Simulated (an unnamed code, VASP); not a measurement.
**Zn12B: VASP beside the unnamed code**

```
Zn B
1.0
     5.32000    0.00000    0.00000
    -3.99000    6.91088    0.00000
     0.00000    0.00000    4.93696
Zn B
12 1
Direct
  0.90020 0.94585 0.87256
  0.13367 0.24700 0.54046
  0.88681 0.26052 0.05236
  0.22000 0.63668 0.55468
  0.14922 0.66672 0.06010
  0.12146 0.92677 0.37072
  0.44519 0.99407 0.80902
  0.67495 0.29290 0.49832
  0.38771 0.25753 0.04722
  0.71094 0.60636 0.67130
  0.62095 0.62931 0.18020
  0.64274 0.94919 0.34139
  0.28140 0.47225 0.87215
```

Alike in both runs: functional PBE; k mesh 2 × 2 × 2; occupations fermi-dirac, width 0.15 eV; no spin polarisation.

The unnamed code relaxed the structure, and its values are those at the end. VASP's run is a single point on that final structure, the one shown.

|  | VASP | unnamed code |
| --- | --- | --- |
| version | VASP 6.6.1 | unnamed code |
| potentials or method | VASP PAW PBE potentials, release 64 (Zn, B), cutoff 520 eV | scalar-relativistic, plane waves, PAW |
| valence electrons in the cell | 147 | 147 |

```tsv
	VASP	unnamed code	unnamed code less VASP
rms of the force components (eV/Å)	0.032	0.031	-0.0008
```

The k mesh is coarse, so the values compare programs but aren't converged.

How long it took:

- unnamed code: 109 s of wall time on 1 thread of an Intel Xeon Platinum 8488C (Sapphire Rapids), started by `dft run input.yaml --threads 1 --pin off --max-ram 3072MiB --backend cpu --events-out ev --progress --plain --runs-dir out`.

Each time is that of a single run on a host shared with other jobs, which can slow it. The unnamed code's time covers its whole relaxation, of 23 steps. The unnamed code was a development build. These times show the scale of the cost.
